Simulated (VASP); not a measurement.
# CsPbBr3 in VASP: further runs, part 2 of 2

VASP 6.6.1. Earlier steps stand in the parts before.

**3. Relaxation of the atoms, PBEsol**

This run uses another cell than the first one, of 41.27 Å³/atom.

File INCAR:

```
SYSTEM = CsPbBr3
PREC = Accurate
ENCUT = 450
EDIFF = 1E-7
ISMEAR = -1
SIGMA = 0.05
LREAL = .False.
LASPH = .True.
NELM = 120
ALGO = Normal
ISIF = 2
LWAVE = .False.
LCHARG = .False.
GGA = PS
IBRION = 2
NSW = 60
EDIFFG = -0.01
GGA_COMPAT = .False.
NELMIN = 4
```

File KPOINTS:

```
Automatic mesh
0
Gamma
  4 4 4
  0 0 0
```

File POSCAR:

```
CsPbBr3
1.0
    5.9287000000      0.0000000000      0.0000000000
    0.0000000000      5.9287000000      0.0000000000
    0.0000000000      0.0000000000      5.8700000000
Pb Cs Br
1 1 3
Direct
    0.5000000000      0.5000000000      0.5000000000
    0.0000000000      0.0000000000      0.0000000000
    0.5000000000      0.5000000000      0.0000000000
    0.5000000000      0.0000000000      0.5000000000
    0.0000000000      0.5000000000      0.5000000000
```

Potentials or basis: VASP PAW PBE potentials, release 64 (Pb_d, Cs_sv, Br).

On the command line:

```bash
cat potpaw_PBE.64/Pb_d/POTCAR potpaw_PBE.64/Cs_sv/POTCAR potpaw_PBE.64/Br/POTCAR > POTCAR
mpirun -np 1 vasp_std > vasp.out
```

OUTCAR:

```text
SYSTEM = CsPbBr3
   PREC = Accurate
   ENCUT = 450
   EDIFF = 1E-7
   ISMEAR = -1
   LREAL = .False.
   LASPH = .True.
   NELM = 120
   ISIF = 2
   GGA = PS
   IBRION = 2
   NSW = 60
   EDIFFG = -0.01
   NELMIN = 4

 ion  position               nearest neighbor table
   1  0.500  0.500  0.500-   3 2.94   3 2.94   5 2.96   4 2.96   4 2.96   5 2.96
   2  0.000  0.000  0.000-
   3  0.500  0.500  0.000-   1 2.94   1 2.94
   4  0.500  0.000  0.500-   1 2.96   1 2.96
   5  0.000  0.500  0.500-   1 2.96   1 2.96

  LATTYP: Found a simple tetragonal cell.
 ALAT       =     5.9287000000
 C/A-ratio  =     0.9900990099

  Lattice vectors:

 A1 = (   5.9287000000,   0.0000000000,   0.0000000000)
 A2 = (   0.0000000000,   5.9287000000,   0.0000000000)
 A3 = (   0.0000000000,   0.0000000000,   5.8700000000)

Analysis of symmetry for initial positions (statically):
=====================================================================
 Subroutine PRICEL returns:
 Original cell was already a primitive cell.

 Routine SETGRP: Setting up the symmetry group for a
 simple tetragonal supercell.

 Subroutine GETGRP returns: Found 16 space group operations
 (whereof 16 operations were pure point group operations)
 out of a pool of 16 trial point group operations.

The static configuration has the point symmetry D_4h.

Analysis of symmetry for dynamics (positions and initial velocities):
=====================================================================
 Subroutine PRICEL returns:
 Original cell was already a primitive cell.

 Routine SETGRP: Setting up the symmetry group for a
 simple tetragonal supercell.

 Subroutine GETGRP returns: Found 16 space group operations
 (whereof 16 operations were pure point group operations)
 out of a pool of 16 trial point group operations.

The dynamic configuration has the point symmetry D_4h.

 Subroutine INISYM returns: Found 16 space group operations
 (whereof 16 operations are pure point group operations),
 and found     1 'primitive' translations

----------------------------------------------------------------------------------------

                                     Primitive cell

  volume of cell :     206.3275

  direct lattice vectors                    reciprocal lattice vectors
     5.928700000  0.000000000  0.000000000     0.168671041  0.000000000  0.000000000
     0.000000000  5.928700000  0.000000000     0.000000000  0.168671041  0.000000000
     0.000000000  0.000000000  5.870000000     0.000000000  0.000000000  0.170357751

  length of vectors
     5.928700000  5.928700000  5.870000000     0.168671041  0.168671041  0.170357751

  position of ions in fractional coordinates (direct lattice)
     0.500000000  0.500000000  0.500000000
     0.000000000  0.000000000  0.000000000
     0.500000000  0.500000000  0.000000000
     0.500000000  0.000000000  0.500000000
     0.000000000  0.500000000  0.500000000

  ion indices of the primitive-cell ions
   primitive index   ion index
                 1           1
                 2           2
                 3           3
[... 24 lines left out ...]
 Subroutine IBZKPT returns following result:
 ===========================================

 Found     18 irreducible k-points:

 Following reciprocal coordinates:
            Coordinates               Weight
  0.000000  0.000000  0.000000      1.000000
  0.250000  0.000000  0.000000      4.000000
  0.500000  0.000000  0.000000      2.000000
  0.250000  0.250000  0.000000      4.000000
  0.500000  0.250000  0.000000      4.000000
  0.500000  0.500000  0.000000      1.000000
[... 10 lines left out ...]
  0.500000  0.250000  0.500000      4.000000
  0.500000  0.500000  0.500000      1.000000
   k-points           NKPTS =     18   k-points in BZ     NKDIM =     18   number of bands    NBANDS=     26
   number of dos      NEDOS =    301   number of ions     NIONS =      5
   total plane-waves  NPLWV =  74088
   dimension x,y,z NGX =    42 NGY =   42 NGZ =   42
   dimension x,y,z NGXF=    84 NGYF=   84 NGZF=   84
   ions per type =               1   1   3
   NGX,Y,Z   is equivalent  to a cutoff of  11.78, 11.78, 11.89 a.u.
   NGXF,Y,Z  is equivalent  to a cutoff of  23.55, 23.55, 23.79 a.u.
 SYSTEM =  CsPbBr3
   PREC   = accura    normal or accurate (medium, high low for compatibility)
   ISTART =      0    job   : 0-new  1-cont  2-samecut
   ICHARG =      2    charge: 1-file 2-atom 10-const
   ISPIN  =      1    spin polarized calculation?
   LNONCOLLINEAR =      F non collinear calculations
   LSORBIT =      F    spin-orbit coupling
   LASPH  =      T    aspherical Exc in radial PAW
   ENCUT  =  450.0 eV  33.07 Ry    5.75 a.u.  10.25 10.25 10.15*2*pi/ulx,y,z
   NELM   =    120;   NELMIN=  4; NELMDL= -5     # of ELM steps
   EDIFF  = 0.1E-06   stopping-criterion for ELM
   LREAL  =      F    real-space projection
   EDIFFG = -.1E-01   stopping-criterion for IOM
   NSW    =     60    number of steps for IOM
   IBRION =      2    ionic relax: 0-MD 1-quasi-New 2-CG
   NFREE  =      1    steps in history (QN), initial steepest desc. (CG)
   ISIF   =      2    stress and relaxation
   ISYM   =      2    0-nonsym 1-usesym 2-fastsym
   POTIM  = 0.5000    time-step for ionic-motion
   TEBEG  =    0.0;   TEEND  =   0.0 temperature during run
   PSTRESS=    0.0 pullay stress
   NELECT =      44.0000    total number of electrons
   NUPDOWN=      -1.0000    fix difference up-down
   EMIN   =  10.00;   EMAX   =-10.00  energy-range for DOS
   EFERMI =   0.00;   METHOD = LEGACY
   ISMEAR =    -1;   SIGMA  =   0.05  broadening in eV -4-tet -1-fermi 0-gaus
   EFERMI_NEDOS =   21; number of points for ismear=-14 and -15
   IALGO  =     38    algorithm
   IMIX   =      4    mixing-type and parameters
     AMIX     =   0.40;   BMIX     =  1.00
     AMIX_MAG =   1.60;   BMIX_MAG =  1.00
  volume/ion in A,a.u.               =      41.27       278.47
  Fermi-wavevector in a.u.,A,eV,Ry     =   0.978078  1.848299 13.015824  0.956636
  Thomas-Fermi vector in A             =   2.108825
   LORBIT       =      0    0 simple, 1 ext, 2 COOP (PROOUT), +10 PAW based schemes
   GGA     = PS    functional components
   LHFCALC =     F    Hartree Fock is set to
   AEXX    =    0.0000 exact exchange contribution
   IVDW    =     0    specifies the selected vdW correction
   LEPSILON=     F    determine dielectric tensor
   LRPA    =     F    only Hartree local field effects (RPA)
 conjugate gradient relaxation of ions
 non-spin polarized calculation
  energy-cutoff  :      450.00
  volume of cell :      206.33
 maximum number of plane-waves:      4520
 NGX is ok and might be reduce to    42

 number of electron      44.0000004 magnetization

 Free energy of the ion-electron system (eV)
  ---------------------------------------------------
  ext. energy  EPLUGINS =         0.00000000
  ---------------------------------------------------
  free energy    TOTEN  =       -16.76966983 eV

  energy without entropy =      -16.76966980  energy(sigma->0) =      -16.76966982

 E-fermi :   1.6958     XC(G=0):  -7.7306

 val. band max:        0.9776743764   @ k =   0.5000   0.5000   0.5000
 cond. band min:       2.4552765812   @ k =   0.5000   0.5000   0.5000
 fundamental gap:      1.4776022047
 Fermi energy:         1.6957819472

 k-point     1 :       0.0000    0.0000    0.0000
  band No.  band energies     occupation
      1     -20.3847      2.00000
      2     -15.7841      2.00000
      3     -15.7715      2.00000
      4     -15.6276      2.00000
      5     -15.6254      2.00000
      6     -15.6254      2.00000
[... 511 lines left out ...]
     25       2.5225      0.00000
     26       5.4657      0.00000

------------------------ aborting loop because EDIFF is reached ----------------------------------------

  FORCE on cell =-STRESS in cart. coord.  units (eV):
  Direction    XX          YY          ZZ          XY          YZ          ZX
  --------------------------------------------------------------------------------------
  -------------------------------------------------------------------------------------
  Total       -0.5576793     -0.5576793      0.0020796      0.0000000      0.0000000      0.0000000
  in kB       -4.3305001     -4.3305001      0.0161486      0.0000000      0.0000000      0.0000000
  external PRESSURE =      -2.8816172 kB  Pullay stress =       0.0000000 kB

 VOLUME and BASIS-vectors are now :
 -----------------------------------------------------------------------------
  energy-cutoff  :      450.00
  volume of cell :      206.33
      direct lattice vectors                 reciprocal lattice vectors
     5.928700000  0.000000000  0.000000000     0.168671041  0.000000000  0.000000000
     0.000000000  5.928700000  0.000000000     0.000000000  0.168671041  0.000000000
     0.000000000  0.000000000  5.870000000     0.000000000  0.000000000  0.170357751

 POSITION                                       TOTAL-FORCE (eV/Angst)
 -----------------------------------------------------------------------------------
      2.96435      2.96435      2.93500         0.000000      0.000000      0.000000
      0.00000      0.00000      0.00000         0.000000      0.000000      0.000000
      2.96435      2.96435      0.00000         0.000000      0.000000      0.000000
      2.96435      0.00000      2.93500         0.000000      0.000000      0.000000
      0.00000      2.96435      2.93500         0.000000      0.000000      0.000000
 -----------------------------------------------------------------------------------
    total drift:                                0.000000     -0.000000     -0.000000

  FREE ENERGIE OF THE ION-ELECTRON SYSTEM (eV)
  ---------------------------------------------------
  free  energy   TOTEN  =       -16.7696698320 eV

  energy  without entropy=      -16.7696698033  energy(sigma->0) =      -16.76966982

 reached required accuracy - stopping structural energy minimisation
```

It took 2.2 min on 1 thread of AMD EPYC 7R43 (Zen 3), shared host; peak memory 0.28 GiB.

Results:

| Item | Value |
| --- | --- |
| Free energy | -16.7697 eV |
| Pressure after relaxing | -0.3 GPa |
| Band gap on the k mesh | 1.48 eV |

Stress tensor (GPa, compression positive):
```
-0.43  0.00  0.00
 0.00 -0.43  0.00
 0.00  0.00  0.00
```

Final structure:
```cif
data_structure
_symmetry_space_group_name_H-M 'P 1'
_symmetry_Int_Tables_number 1
_cell_length_a 5.9287
_cell_length_b 5.9287
_cell_length_c 5.8700
_cell_angle_alpha 90.000
_cell_angle_beta 90.000
_cell_angle_gamma 90.000
_cell_volume 206.33
loop_
_atom_site_label
_atom_site_type_symbol
_atom_site_fract_x
_atom_site_fract_y
_atom_site_fract_z
_atom_site_occupancy
Pb1 Pb 0.50000 0.50000 0.50000 1
Cs1 Cs 0.00000 0.00000 0.00000 1
Br1 Br 0.50000 0.50000 0.00000 1
Br2 Br 0.50000 0.00000 0.50000 1
Br3 Br 0.00000 0.50000 0.50000 1
```

Caveat: the PAW data sets were made with another functional, which shifts forces and pressure a little; spin-orbit coupling is left out, which moves the levels of the heavy elements. A k mesh can miss the band edges.
